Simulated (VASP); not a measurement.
A run of VASP 6.6.1:

Contents of INCAR:

```
SYSTEM = HgTe
  PREC = Accurate
  ENCUT = 520
  EDIFF = 1E-8
  ISMEAR = -1
  SIGMA = 0.15
  LREAL = .False.
  LASPH = .True.
  NELM = 80
  ALGO = Normal
  ISIF = 2
  LWAVE = .False.
  LCHARG = .False.
  GGA = PE
  IBRION = 8
  NSW = 1
```

File KPOINTS:

```
Automatic mesh
0
Gamma
  12 12 12
  0 0 0
```

POSCAR

```
HgTe
1.0
    0.0000000000      3.2463816237      3.2463816237
    3.2463816237      0.0000000000      3.2463816237
    3.2463816237      3.2463816237      0.0000000000
Hg Te
1 1
Direct
    0.0000000000      0.0000000000      0.0000000000
    0.7500000000      0.7500000000      0.7500000000
```

Potentials or basis: VASP PAW PBE potentials, release 64 (Hg, Te).

Launch:

```bash
$ cat potpaw_PBE.64/Hg/POTCAR potpaw_PBE.64/Te/POTCAR > POTCAR
$ mpirun -np 1 vasp_std > vasp.out
```

Hardware: 1 thread of Oxide Virtual Turin-like Processor (shared host).

Question: Estimate the wall time of this run.

Answer: Run time: 22 min on 1 thread of Oxide Virtual Turin-like Processor (shared host), peak memory 0.65 GiB. Counts: scf iterations 44, k points 72.
